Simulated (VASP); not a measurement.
# Si17N23O (a cell with a defect): single point with PBEsol

System: Si17N23O (a cell with a defect).

```
Si N O
1.0
     7.62472    0.00000    0.00000
    -3.81236    6.60320    0.00000
     0.00000    0.00000    8.73130
Si N O
17 23 1
Cartesian
  -1.6101 5.0778 0.7309
  -1.6013 5.1011 3.6447
  -1.6107 5.0766 6.5551
  0.2333 2.6817 0.7392
  0.2564 2.6264 3.6447
  0.2339 2.6791 6.5493
  1.3590 5.4587 0.7668
  1.3632 5.4516 6.5191
  5.4097 1.4920 2.1653
  5.4126 1.4881 5.1200
  5.4284 1.5103 8.0093
  3.5946 3.9440 2.1996
  3.5933 3.9422 5.0878
  3.5741 3.9233 8.0099
  2.5001 1.1463 2.1839
  2.4996 1.1453 5.1045
  2.4478 1.1561 8.0090
  -0.0192 4.3919 0.7245
  -0.1574 4.2504 3.6570
  -0.0204 4.3878 6.5617
  3.8388 2.2446 2.1872
  3.8424 2.2406 5.0989
  3.8265 2.2061 8.0132
  2.4014 0.2063 0.7214
  2.3983 0.2195 3.6437
  2.4064 0.2036 6.5673
  6.2675 2.0148 0.7242
  6.2987 1.8552 3.6424
  6.2666 2.0136 6.5627
  2.7616 4.4139 0.7475
  2.7613 4.4053 6.5413
  1.2481 6.4797 2.0560
  1.2735 6.4708 5.2271
  1.3899 6.3803 8.0074
  -2.4784 4.6989 2.1821
  -2.4821 4.7011 5.1053
  -2.4706 4.6496 8.0089
  1.0737 2.1692 2.1792
  1.0785 2.1700 5.1108
  1.0523 2.1916 8.0097
  2.9039 4.3576 3.6434
```

```
Program                : VASP 6.6.1
Task                   : single point
Functional             : PBEsol
Potentials or basis    : VASP PAW PBE potentials, release 64 (Si, N, O)
Cutoff                 : 520 eV
k mesh                 : 1 × 1 × 1, shifted
Occupations            : fermi-dirac, width 0.05 eV
Spin                   : no spin polarisation
Dipole correction      : no
Charge                 : -1
Further INCAR settings : LREAL = Auto; ALGO = Normal; EDIFF = 1e-06; NBANDS = 120; ISYM = 0; NELECT = 190.0
```

```yaml
Largest_force: 0.253 eV/Å
```

Forces on the atoms (eV/Å):
```
Si   0.052  0.130  0.025
Si   0.016  0.087 -0.006
Si   0.062  0.109 -0.002
Si   0.148  0.071  0.011
Si  -0.108 -0.005  0.031
Si   0.121  0.056 -0.027
Si  -0.059 -0.040 -0.070
Si  -0.134  0.025  0.075
Si  -0.022 -0.002  0.170
Si  -0.014 -0.034 -0.165
Si  -0.109 -0.177 -0.003
Si  -0.060  0.043 -0.039
Si  -0.029 -0.005  0.010
Si  -0.090 -0.027  0.038
Si   0.011 -0.014  0.005
Si   0.049 -0.013 -0.015
Si   0.082 -0.003  0.028
N   -0.005 -0.016  0.004
N    0.192  0.159 -0.037
N    0.040  0.068  0.007
N   -0.012 -0.068  0.016
N   -0.059 -0.063 -0.002
N    0.027 -0.035 -0.025
N   -0.045 -0.127 -0.012
N    0.004 -0.055  0.019
N   -0.047 -0.084 -0.030
N   -0.125 -0.090 -0.015
N   -0.042  0.004 -0.005
N   -0.099 -0.079  0.006
N    0.018 -0.006 -0.006
N    0.020 -0.001  0.007
N    0.076  0.017  0.217
N    0.021  0.046 -0.202
N    0.138  0.072 -0.012
N    0.034 -0.017 -0.043
N    0.030 -0.015  0.057
N    0.083 -0.009  0.001
N   -0.006  0.030 -0.044
N   -0.079  0.025  0.007
N   -0.055  0.023  0.010
O   -0.027  0.020  0.016
```

Levels at points of the mesh, in eV from the Fermi level:
| k point | band 93 | band 94 | band 95 | band 96 | band 97 | band 98 |
| --- | --- | --- | --- | --- | --- | --- |
| (0.25, 0.25, 0.25) | -0.29 | -0.20 | -0.07 | 0.14 | 4.94 | 4.99 |

Run time: 18 min on 1 thread of Intel(R) Xeon(R) Processor (Emerald Rapids) (shared host), peak memory 0.65 GiB.

Caveat: the cell carries a net charge on a neutralising background, which shifts energy and pressure; the cell is charged against a uniform background, so pressure and absolute levels hang on convention; the PAW data sets were made with another functional, which shifts forces and pressure a little.
